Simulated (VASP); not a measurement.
# HfN in VASP: further runs

HfN is run at these levels: PBEsol; tasks: single point.

All numbers are computed with VASP 6.6.1; they aren't measurements. Logs are shortened: lines on timing, memory, paths and dates and some standing lists are left out, and cuts for length are marked.

## Step 1: The cell of the first run

The cell holds a slab with vacuum, 8 atoms: a = 3.183 Å, b = 3.183 Å, c = 24.096 Å, α = 90.00°, β = 90.00°, γ = 120.00°.

## Step 2: Single point, PBEsol

Contents of INCAR:

```
SYSTEM = HfN
PREC     = Accurate       ! precision mode
ENCUT    = 640            ! plane-wave cutoff, eV
EDIFF    = 1E-6           ! SCF threshold, eV
ISMEAR   = 0              ! smearing method
SIGMA    = 0.1            ! smearing width, eV
LREAL    = .False.        ! projectors in reciprocal space
LASPH    = .True.         ! aspherical terms in the spheres
NELM     = 300            ! most SCF steps
ALGO     = Normal         ! electronic algorithm
ISIF     = 2              ! what is computed and relaxed
LWAVE    = .False.        ! write WAVECAR
LCHARG   = .True.         ! write CHGCAR
LDIPOL   = .True.       
IDIPOL   = 3            
DIPOL    = 0.5 0.5 0.500
GGA      = PS             ! functional
LVHAR    = .True.       
LVACPOTAV= .True.       
NBANDS   = 40             ! bands
GGA_COMPAT= .False.      
NELMDL   = -8           
AMIX     = 0.1          
BMIX     = 1E-4         
AMIX_MAG = 0.4          
BMIX_MAG = 1E-4         
KPAR     = 4
```

Contents of KPOINTS:

```
regular mesh
0
Gamma
  12 12 1
  0 0 0
```

Contents of POSCAR:

```
HfN
1.0
    3.1830776061      0.0000000000      0.0000000000
   -1.5915388030      2.7566260691      0.0000000000
    0.0000000000      0.0000000000     24.0964019376
Hf N
4 4
Direct
    0.3333333333      0.6666666667      0.3112497882
    0.0000000000      0.0000000000      0.4191070521
    0.6666666667      0.3333333333      0.5269643160
    0.3333333333      0.6666666667      0.6348215798
    0.6666666667      0.3333333333      0.3651784202
    0.3333333333      0.6666666667      0.4730356840
    0.0000000000      0.0000000000      0.5808929479
    0.6666666667      0.3333333333      0.6887502118
```

Potentials or basis: VASP PAW PBE potentials, release 64 (Hf_pv, N).

Run with:

```console
$ cat potpaw_PBE.64/Hf_pv/POTCAR potpaw_PBE.64/N/POTCAR > POTCAR
$ mpirun -np 4 vasp_std > vasp.out
```

OUTCAR:

```text
SYSTEM = HfN
   PREC = Accurate
   ENCUT = 640
   EDIFF = 1E-6
   ISMEAR = 0
   LREAL = .False.
   LASPH = .True.
   NELM = 300
   ISIF = 2
   GGA = PS
   NELMDL = -8
   AMIX = 0.1
   AMIX_MAG = 0.4

 ion  position               nearest neighbor table
   1  0.333  0.667  0.311-   5 2.25   5 2.25   5 2.25   2 3.18   2 3.18   2 3.18
   2  0.000  0.000  0.419-   5 2.25   6 2.25   6 2.25   5 2.25   5 2.25   6 2.25   3 3.18   1 3.18
                             3 3.18   1 3.18   3 3.18   1 3.18
   3  0.667  0.333  0.527-   7 2.25   7 2.25   7 2.25   6 2.25   6 2.25   6 2.25   4 3.18   4 3.18
                             4 3.18   2 3.18   2 3.18   2 3.18
   4  0.333  0.667  0.635-   7 2.25   7 2.25   7 2.25   8 2.25   8 2.25   8 2.25   3 3.18   3 3.18
                             3 3.18
   5  0.667  0.333  0.365-   2 2.25   2 2.25   2 2.25   1 2.25   1 2.25   1 2.25
   6  0.333  0.667  0.473-   2 2.25   2 2.25   2 2.25   3 2.25   3 2.25   3 2.25
   7  0.000  0.000  0.581-   3 2.25   4 2.25   4 2.25   3 2.25   3 2.25   4 2.25
   8  0.667  0.333  0.689-   4 2.25   4 2.25   4 2.25

  LATTYP: Found a hexagonal cell.
 ALAT       =     3.1830776061
 C/A-ratio  =     7.5701584817

  Lattice vectors:

 A1 = (   3.1830776061,   0.0000000000,   0.0000000000)
 A2 = (  -1.5915388030,   2.7566260691,   0.0000000000)
 A3 = (   0.0000000000,   0.0000000000,  24.0964019376)

Analysis of symmetry for initial positions (statically):
=====================================================================
 Subroutine PRICEL returns:
 Original cell was already a primitive cell.

 Routine SETGRP: Setting up the symmetry group for a
 hexagonal supercell.

 Subroutine GETGRP returns: Found  6 space group operations
 (whereof  6 operations were pure point group operations)
 out of a pool of 24 trial point group operations.

The static configuration has the point symmetry C_3v.

Analysis of symmetry for dynamics (positions and initial velocities):
=====================================================================
 Subroutine PRICEL returns:
 Original cell was already a primitive cell.

 Routine SETGRP: Setting up the symmetry group for a
 hexagonal supercell.

 Subroutine GETGRP returns: Found  6 space group operations
 (whereof  6 operations were pure point group operations)
 out of a pool of 24 trial point group operations.

The dynamic configuration has the point symmetry C_3v.

 Subroutine INISYM returns: Found  6 space group operations
 (whereof  6 operations are pure point group operations),
 and found     1 'primitive' translations

----------------------------------------------------------------------------------------

                                     Primitive cell

  volume of cell :     211.4352

  direct lattice vectors                    reciprocal lattice vectors
     3.183077606  0.000000000  0.000000000     0.314161363  0.181381148  0.000000000
    -1.591538803  2.756626069  0.000000000     0.000000000  0.362762295  0.000000000
     0.000000000  0.000000000 24.096401938     0.000000000  0.000000000  0.041499972

  length of vectors
     3.183077606  3.183077606 24.096401938     0.362762295  0.362762295  0.041499972

  position of ions in fractional coordinates (direct lattice)
     0.333333333  0.666666667  0.311249788
     0.000000000  0.000000000  0.419107052
     0.666666667  0.333333333  0.526964316
     0.333333333  0.666666667  0.634821580
     0.666666667  0.333333333  0.365178420
     0.333333333  0.666666667  0.473035684
     0.000000000  0.000000000  0.580892948
     0.666666667  0.333333333  0.688750212

  ion indices of the primitive-cell ions
   primitive index   ion index
                 1           1
                 2           2
                 3           3
                 4           4
                 5           5
                 6           6
                 7           7
                 8           8

----------------------------------------------------------------------------------------

 KPOINTS: regular mesh

Automatic generation of k-mesh.
 Grid dimensions read from file:
 generate k-points for:   12   12    1

 Generating k-lattice:

  Cartesian coordinates                     Fractional coordinates (reciprocal lattice)
     0.026180114  0.015115096  0.000000000     0.083333333  0.000000000  0.000000000
     0.000000000  0.030230191  0.000000000     0.000000000  0.083333333  0.000000000
     0.000000000  0.000000000  0.041499972     0.000000000  0.000000000  1.000000000

  Length of vectors
     0.030230191  0.030230191  0.041499972

  Shift w.r.t. Gamma in fractional coordinates (k-lattice)
     0.000000000  0.000000000  0.000000000

 Subroutine IBZKPT returns following result:
 ===========================================

 Found     19 irreducible k-points:

 Following reciprocal coordinates:
            Coordinates               Weight
  0.000000  0.000000  0.000000      1.000000
  0.083333  0.000000  0.000000      6.000000
  0.166667  0.000000  0.000000      6.000000
  0.250000  0.000000  0.000000      6.000000
  0.333333  0.000000  0.000000      6.000000
  0.416667  0.000000  0.000000      6.000000
[... 11 lines left out ...]
  0.333333  0.250000  0.000000     12.000000
  0.333333  0.333333  0.000000      2.000000
   k-points           NKPTS =     19   k-points in BZ     NKDIM =     19   number of bands    NBANDS=     40
   number of dos      NEDOS =    301   number of ions     NIONS =      8
   total plane-waves  NPLWV = 156800
   dimension x,y,z NGX =    28 NGY =   28 NGZ =  200
   dimension x,y,z NGXF=    56 NGYF=   56 NGZF=  400
   ions per type =               4   4
   NGX,Y,Z   is equivalent  to a cutoff of  14.62, 14.62, 13.80 a.u.
   NGXF,Y,Z  is equivalent  to a cutoff of  29.25, 29.25, 27.60 a.u.
 SYSTEM =  HfN
   PREC   = accura    normal or accurate (medium, high low for compatibility)
   ISTART =      0    job   : 0-new  1-cont  2-samecut
   ICHARG =      2    charge: 1-file 2-atom 10-const
   ISPIN  =      1    spin polarized calculation?
   LNONCOLLINEAR =      F non collinear calculations
   LSORBIT =      F    spin-orbit coupling
   LASPH  =      T    aspherical Exc in radial PAW
   ENCUT  =  640.0 eV  47.04 Ry    6.86 a.u.   6.57  6.57 49.70*2*pi/ulx,y,z
   NELM   =    300;   NELMIN=  2; NELMDL= -8     # of ELM steps
   EDIFF  = 0.1E-05   stopping-criterion for ELM
   LREAL  =      F    real-space projection
   EDIFFG = 0.1E-04   stopping-criterion for IOM
   NSW    =      0    number of steps for IOM
   IBRION =     -1    ionic relax: 0-MD 1-quasi-New 2-CG
   NFREE  =      0    steps in history (QN), initial steepest desc. (CG)
   ISIF   =      2    stress and relaxation
   ISYM   =      2    0-nonsym 1-usesym 2-fastsym
   POTIM  = 0.5000    time-step for ionic-motion
   TEBEG  =    0.0;   TEEND  =   0.0 temperature during run
   PSTRESS=    0.0 pullay stress
   NELECT =      60.0000    total number of electrons
   NUPDOWN=      -1.0000    fix difference up-down
   EMIN   =  10.00;   EMAX   =-10.00  energy-range for DOS
   EFERMI =   0.00;   METHOD = LEGACY
   ISMEAR =     0;   SIGMA  =   0.10  broadening in eV -4-tet -1-fermi 0-gaus
   EFERMI_NEDOS =   21; number of points for ismear=-14 and -15
   IALGO  =     38    algorithm
   IMIX   =      4    mixing-type and parameters
     AMIX     =   0.10;   BMIX     =  0.00
     AMIX_MAG =   0.40;   BMIX_MAG =  0.00
  volume/ion in A,a.u.               =      26.43       178.35
  Fermi-wavevector in a.u.,A,eV,Ry     =   1.075803  2.032973 15.746736  1.157352
  Thomas-Fermi vector in A             =   2.211670
   LORBIT       =      0    0 simple, 1 ext, 2 COOP (PROOUT), +10 PAW based schemes
   GGA     = PS    functional components
   LHFCALC =     F    Hartree Fock is set to
   AEXX    =    0.0000 exact exchange contribution
   IVDW    =     0    specifies the selected vdW correction
   LEPSILON=     F    determine dielectric tensor
   LRPA    =     F    only Hartree local field effects (RPA)
 non-spin polarized calculation
 Gauss-broadening in eV      SIGMA  =   0.10
  energy-cutoff  :      640.00
  volume of cell :      211.44
 maximum number of plane-waves:      7875
 NGX is ok and might be reduce to    28
   NGX = 13   NGY = 13   NGZ = 99

 dipolmoment           0.000000      0.000000     -0.122421 electrons x Angstroem

 number of electron      60.0000001 magnetization

 dipolmoment           0.000000      0.000000      0.178591 electrons x Angstroem

 Free energy of the ion-electron system (eV)
  ---------------------------------------------------
  ext. energy  EPLUGINS =         0.00000000
  ---------------------------------------------------
  free energy    TOTEN  =       -86.67269635 eV

  energy without entropy =      -86.64471636  energy(sigma->0) =      -86.65870635

 E-fermi :  -0.3028     XC(G=0):  -6.4914

 val. band max:       -0.3161559034   @ k =   0.3333   0.2500   0.0000
 cond. band min:      -0.2977315768   @ k =   0.4167   0.0000   0.0000
 fundamental gap:      0.0184243266
 Fermi energy:        -0.3028465268

 k-point     1 :       0.0000    0.0000    0.0000
  band No.  band energies     occupation
      1     -32.1429      2.00000
      2     -31.7615      2.00000
      3     -31.3900      2.00000
      4     -31.3761      2.00000
      5     -31.3761      2.00000
      6     -31.3228      2.00000
[... 32 lines left out ...]
     39       2.6237      0.00000
     40       2.7621      0.00000

 k-point     2 :       0.0833    0.0000    0.0000
  band No.  band energies     occupation
      1     -32.1233      2.00000
      2     -31.7601      2.00000
      3     -31.4395      2.00000
      4     -31.3974      2.00000
      5     -31.3910      2.00000
      6     -31.3519      2.00000
[... 720 lines left out ...]
     39       4.2909      0.00000
     40       4.9005      0.00000

 k-point    19 :       0.3333    0.3333    0.0000
  band No.  band energies     occupation
      1     -31.9880      2.00000
      2     -31.9421      2.00000
      3     -31.9372      2.00000
      4     -31.8000      2.00000
      5     -31.6245      2.00000
      6     -31.6038      2.00000
[... 32 lines left out ...]
     39       4.7994      0.00000
     40       4.9043      0.00000

------------------------ aborting loop because EDIFF is reached ----------------------------------------

  FORCE on cell =-STRESS in cart. coord.  units (eV):
  Direction    XX          YY          ZZ          XY          YZ          ZX
  --------------------------------------------------------------------------------------
  -------------------------------------------------------------------------------------
  Total       -3.3869282     -3.3869282     -5.9682180     -0.0000000     -0.0000000      0.0000000
  in kB      -25.6648830    -25.6648830    -45.2249372     -0.0000000     -0.0000000      0.0000000
  external PRESSURE =     -32.1849011 kB  Pullay stress =       0.0000000 kB

 VOLUME and BASIS-vectors are now :
 -----------------------------------------------------------------------------
  energy-cutoff  :      640.00
  volume of cell :      211.44
      direct lattice vectors                 reciprocal lattice vectors
     3.183077606  0.000000000  0.000000000     0.314161363  0.181381148  0.000000000
    -1.591538803  2.756626069  0.000000000     0.000000000  0.362762295  0.000000000
     0.000000000  0.000000000 24.096401938     0.000000000  0.000000000  0.041499972

 POSITION                                       TOTAL-FORCE (eV/Angst)
 -----------------------------------------------------------------------------------
     -0.00000      1.83775      7.50000        -0.000000      0.000000      0.567544
      0.00000      0.00000     10.09897        -0.000000      0.000000     -0.956309
      1.59154      0.91888     12.69794        -0.000000      0.000000      0.120566
     -0.00000      1.83775     15.29692        -0.000000     -0.000000      6.759926
      1.59154      0.91888      8.79949        -0.000000      0.000000      0.125386
     -0.00000      1.83775     11.39846         0.000000     -0.000000      0.073887
      0.00000      0.00000     13.99743        -0.000000      0.000000     -1.511896
      1.59154      0.91888     16.59640         0.000000      0.000000     -5.179104
 -----------------------------------------------------------------------------------
    total drift:                               -0.000000      0.000000     -0.019178

  FREE ENERGIE OF THE ION-ELECTRON SYSTEM (eV)
  ---------------------------------------------------
  free  energy   TOTEN  =       -86.6726963511 eV

  energy  without entropy=      -86.6447163583  energy(sigma->0) =      -86.65870635

 vacuum level on the upper side and lower side of the slab         7.943         4.257
```

Run time: 6.7 min. Hardware: 4 MPI ranks of AMD EPYC 7R13 (Zen 3), shared host; peak memory 0.49 GiB.

Results:

```yaml
Free_energy: -86.6727 eV
Largest_force: 6.760 eV/Å
Band_gap_on_the_k_mesh: zero (bands 30 and 31 overlap by 0.22 eV)
```

Forces on the atoms (eV/Å):
```
Hf   0.000  0.000  0.568
Hf   0.000  0.000 -0.956
Hf   0.000  0.000  0.121
Hf   0.000  0.000  6.760
N    0.000  0.000  0.125
N    0.000  0.000  0.074
N    0.000  0.000 -1.512
N    0.000  0.000 -5.179
```

Levels at points of the mesh, in eV from the Fermi level:
```tsv
k point	band 26	band 27	band 28	band 29	band 30	band 31	band 32	band 33	band 34	band 35
(0.00, 0.00, 0.00)	-1.69	-1.11	-0.22	-0.22	-0.04	0.29	0.29	0.65	1.43	1.43
(0.50, 0.00, 0.00)	-3.29	-1.75	-1.29	-0.17	-0.10	0.30	1.32	2.27	3.38	3.77
```

Caveat: the PAW data sets were made with another functional, which shifts forces and pressure a little; spin-orbit coupling is left out, which moves the levels of the heavy elements.

## Step 3: Single point, PBEsol

Contents of INCAR:

```
SYSTEM = HfN
PREC = Accurate ; ENCUT = 640
EDIFF = 1E-6 ; ISMEAR = 0
SIGMA = 0.1 ; LREAL = .FALSE.
LASPH = .TRUE. ; NELM = 300
ALGO = Normal ; ISIF = 2
LWAVE = .FALSE. ; LCHARG = .FALSE.
LDIPOL = .TRUE. ; IDIPOL = 3
DIPOL = 0.5 0.5 0.500 ; GGA = PS
NBANDS = 40 ; GGA_COMPAT = .FALSE.
NELMDL = -8 ; AMIX = 0.1
BMIX = 1E-4 ; AMIX_MAG = 0.4
BMIX_MAG = 1E-4 ; KPAR = 4
```

Contents of KPOINTS:

```
Automatic mesh
0
G
  12 12 1
  0 0 0
```

Contents of POSCAR:

```
HfN
1.0
    3.1830776061      0.0000000000      0.0000000000
   -1.5915388030      2.7566260691      0.0000000000
    0.0000000000      0.0000000000     24.0964019376
Hf N
4 4
Direct
    0.3333333333      0.6666666667      0.3131334156
    0.0000000000      0.0000000000      0.4179694069
    0.6666666667      0.3333333333      0.5281280505
    0.3333333333      0.6666666667      0.6453713392
    0.6666666667      0.3333333333      0.3658142508
    0.3333333333      0.6666666667      0.4739234407
    0.0000000000      0.0000000000      0.5775490237
    0.6666666667      0.3333333333      0.6781110727
```

Potentials or basis: VASP PAW PBE potentials, release 64 (Hf_pv, N).

Run with:

```console
$ cat potpaw_PBE.64/Hf_pv/POTCAR potpaw_PBE.64/N/POTCAR > POTCAR
$ mpirun -np 4 vasp_std > vasp.out
```

It took 17 min on 4 MPI ranks of Intel Xeon Platinum 8259CL at 2.50GHz (Skylake/Cascade Lake), shared host; peak memory 0.5 GiB.

The run converged. Its results:

```
Free energy            : -88.5593 eV
Largest force          : 0.100 eV/Å
Band gap on the k mesh : zero (bands 30 and 31 overlap by 0.20 eV)
```

Forces in eV/Å, atoms in the order of the input:
```
Hf   0.000  0.000  0.100
Hf   0.000  0.000 -0.018
Hf   0.000  0.000  0.014
Hf   0.000  0.000  0.006
N    0.000  0.000  0.019
N    0.000  0.000  0.004
N    0.000  0.000 -0.053
N    0.000  0.000 -0.073
```

Levels at points of the mesh, in eV from the Fermi level:
```csv
k point,band 26,band 27,band 28,band 29,band 30,band 31,band 32,band 33,band 34,band 35
"(0.00, 0.00, 0.00)",-2.87,-2.54,-2.54,-1.49,-0.03,0.22,0.22,0.85,1.50,1.50
"(0.50, 0.00, 0.00)",-3.73,-2.49,-1.94,-1.65,-0.26,0.30,1.78,2.53,3.69,3.83
```

Caveat: the PAW data sets were made with another functional, which shifts forces and pressure a little; spin-orbit coupling is left out, which moves the levels of the heavy elements.
